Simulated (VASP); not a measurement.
# Hf2Si: single point with PBEsol

The system is Hf2Si.

```xyz
6
Lattice="-3.2554 3.2554 2.5715 3.2554 -3.2554 2.5715 3.2554 3.2554 -2.5715" Properties=species:S:1:pos:R:3 pbc="T T T"
Hf    1.0205    2.2349    0.0000
Hf   -1.0205    2.2349    2.5715
Hf    2.2349    1.0205    2.5715
Hf    4.2759    1.0205    0.0000
Si    0.0000    0.0000    1.2858
Si    0.0000    0.0000    3.8573
```

- Program: VASP 6.6.1
- Task: single point
- Functional: PBEsol
- Potentials or basis: VASP PAW PBE potentials, release 64 (Hf_pv, Si)
- Cutoff: 500 eV
- k mesh: 4 × 4 × 4
- Occupations: gaussian, width 0.1 eV
- Spin: no spin polarisation
- Dipole correction: no
- Further INCAR settings: ALGO = Normal; EDIFF = 1e-06; NBANDS = 33

- Pressure: -0.3 GPa
- Largest force: 0.051 eV/Å
- Band gap on the k mesh: zero (bands 24 and 25 overlap by 0.42 eV)

Forces on the atoms (eV/Å):
```
Hf   0.036 -0.036  0.000
Hf  -0.036 -0.036  0.000
Hf  -0.036  0.036  0.000
Hf   0.036  0.036  0.000
Si   0.000  0.000  0.000
Si   0.000  0.000  0.000
```

Stress tensor (GPa, compression positive):
```
-0.70  0.00  0.00
 0.00 -0.70  0.00
 0.00  0.00  0.61
```

Levels at points of the mesh, in eV from the Fermi level:
```tsv
k point	band 20	band 21	band 22	band 23	band 24	band 25	band 26	band 27	band 28	band 29
(0.00, 0.00, 0.00)	-1.29	-1.22	-1.22	-0.94	-0.82	2.13	2.14	2.17	2.65	2.65
(0.50, 0.00, 0.00)	-1.02	-0.66	-0.66	-0.46	-0.46	0.28	0.28	2.07	2.07	3.35
(0.50, 0.50, 0.00)	-2.10	-1.38	-1.00	-0.57	-0.34	1.39	1.44	1.75	2.23	3.04
(0.50, 0.50, 0.50)	-1.97	-0.83	-0.38	0.08	0.41	0.45	0.45	1.41	1.52	1.83
```

It took 47 s on 1 thread of Intel Xeon 8481C, on a shared host, peak memory 0.25 GiB.

Caveat: the k points lie up to 0.39 Å⁻¹ apart; the PAW data sets were made with another functional, which shifts forces and pressure a little; spin-orbit coupling is left out, which moves the levels of the heavy elements.
